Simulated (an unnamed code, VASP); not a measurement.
# One calculation of TiB6, two programs

The input INCAR:

```
SYSTEM = TiB6
PREC = Accurate ; ENCUT = 600
EDIFF = 1E-7 ; ISMEAR = 0
SIGMA = 0.1 ; LREAL = .False.
LASPH = .True. ; NELM = 100
ALGO = Normal ; ISIF = 3
LWAVE = .False. ; LCHARG = .False.
GGA = PE ; IVDW = 12
IBRION = 2 ; NSW = 90
EDIFFG = -0.04
```

KPOINTS

```
regular mesh
0
Gamma
  6 6 4
  0 0 0
```

POSCAR

```
TiB6
1.0
    4.7017319800      0.0000000000      0.0000000000
   -2.3508659900      4.0718193400      0.0000000000
    0.0000000000      0.0000000000      3.9976724600
Ti B
1 6
Direct
    0.0000000000      0.0000000000      0.5000000000
    0.3333333300      0.3333333300      0.0000000000
    0.0000000000      0.6666666700      0.0000000000
    0.6666666700      0.0000000000      0.0000000000
    0.0000000000      0.3333333300      0.0000000000
    0.6666666700      0.6666666700      0.0000000000
    0.3333333300      0.0000000000      0.0000000000
```

Input for the unnamed code:

```yaml
crystal:
  lattice:
    - [4.70173198, 0.0, 0.0]
    - [-2.35086599, 4.07181934, 0.0]
    - [0.0, 0.0, 3.99767246]
  atoms:
    - { symbol: Ti, position: [0.0, 0.0, 0.5] }
    - { symbol: B, position: [0.33333333, 0.33333333, 0.0] }
    - { symbol: B, position: [0.0, 0.66666667, 0.0] }
    - { symbol: B, position: [0.66666667, 0.0, 0.0] }
    - { symbol: B, position: [0.0, 0.33333333, 0.0] }
    - { symbol: B, position: [0.66666667, 0.66666667, 0.0] }
    - { symbol: B, position: [0.33333333, 0.0, 0.0] }
basis:
  ecutwfc: 420
kpoints:
  mp_grid: { grid: [6, 6, 4] }
hamiltonian:
  xc: pbe
  dispersion: d3bj
scf:
  occupations: { method: gaussian, width: 0.1 }
  lower_state_search: "off"
output:
  forces: true
  stress: true
  eigenvalues: true
relax:
  adjacent_minimum: "off"
  f_tol: 0.04
  max_steps: 70
  cell: { stress_tol: 0.4 }
```

Alike in both runs: task relaxation of cell and atoms; functional PBE; dispersion D3(BJ); k mesh 6 × 6 × 4; occupations gaussian, width 0.1 eV; no spin polarisation.

```csv
,VASP,unnamed code
version,VASP 6.6.1,unnamed code
potentials or method,"VASP PAW PBE potentials, release 64 (Ti_sv, B), cutoff 600 eV","scalar-relativistic, plane waves, PAW"
valence electrons in the cell,30,30
```

```tsv
	VASP	unnamed code	unnamed code less VASP
gap on the k mesh at the Fermi level, each at its own relaxed structure (eV)	none	none	-
relaxed volume (Å³/atom)	9.18	9.16	-0.019
relaxed cell length with the largest relative difference (Å)	2.574	2.570	-0.0031
```

A gap of «none» marks a metal or a gap that the smearing closes.

The k mesh is coarse, so the values compare programs but aren't converged. Noted on VASP's run: the volume moved by over 15 %.

How long it took:

|  | unnamed code | VASP |
| --- | --- | --- |
| wall time | 55 s | not given |
| run on | 1 thread | 1 core |
| processor | Intel Xeon Platinum 8259CL (Skylake/Cascade Lake) | Intel Xeon Platinum 8488C (Sapphire Rapids) |
| launch command | `dft run input.yaml --threads 1 --pin off --max-ram 2048MiB --backend cpu --events-out ev --progress --plain --runs-dir out` | `mpirun -np 1 vasp_std > vasp.out` |

Each time is that of a single run on a shared host, so it is rough. The unnamed code's time covers its whole relaxation, of 17 steps. The unnamed code was a development build.
